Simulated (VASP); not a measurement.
Input of a VASP 6.6.1 run:

The input INCAR:

```
SYSTEM = AgCl
  ALGO = Normal
  EDIFF = 1E-6
  ENCUT = 520
  GGA = PE
  ISIF = 2
  ISMEAR = 0
  LASPH = .TRUE.
  LCHARG = .FALSE.
  LREAL = .FALSE.
  LWAVE = .FALSE.
  NBANDS = 66
  NELM = 80
  PREC = Accurate
  SIGMA = 0.05
```

KPOINTS

```
k-points
0
G
  7 5 3
  0 0 0
```

POSCAR

```
AgCl
1.0
    0.0000000000     -3.9680551249      0.0000000000
    0.2747307082      0.0000000000     -5.6051095939
   11.9844738158      0.0000000000     -1.2769599808
Ag Cl
6 6
Direct
    0.7500000000      0.4996047791      0.7500991820
    0.7500000000      0.7218047791      0.0834325153
    0.7500000000      0.6107047791      0.4167658486
    0.2500000000     -0.0550936691      0.9165341514
    0.2500000000      0.1671063309      0.2498674847
    0.2500000000      0.0560063309      0.5832008180
    0.2500000000      0.4447763774      0.9166318913
    0.2500000000      0.6669763774      0.2499652247
    0.2500000000      0.5558763774      0.5832985580
    0.7500000000     -0.0002652674      0.7500014420
    0.7500000000      0.2219347326      0.0833347753
    0.7500000000      0.1108347326      0.4166681087
```

Potentials or basis: VASP PAW PBE potentials, release 64 (Ag, Cl).

Launch:

```console
$ cat potpaw_PBE.64/Ag/POTCAR potpaw_PBE.64/Cl/POTCAR > POTCAR
$ mpirun -np 1 vasp_std > vasp.out
```

**Question.** What does it give for the band gap on the k mesh?

**Answer.** 0.04 eV (least direct gap 0.07 eV).

**Question.** Estimate the largest force.

**Answer.** 1.505 eV/Å.

**Question.** Estimate the pressure.

**Answer.** -0.4 GPa.

Stress tensor (GPa, compression positive):
```
 0.12  0.00  1.26
 0.00  0.46  0.00
 1.26  0.00 -1.82
```

Caveat: the cell differs from its parent crystal (the part above a cut slid along it); the smearing spreads over this small gap; semilocal functionals underestimate gaps, and a narrow one can read as zero; forces of over 1 eV/Å act on the atoms, so gaps and moduli don't describe the material at rest. A k mesh can miss the band edges.

Time and hardware: the PBE single point behind this (12 atoms in its input) took 21 min of wall time on one MPI rank of Intel Xeon 8259CL. The host was shared with other jobs.
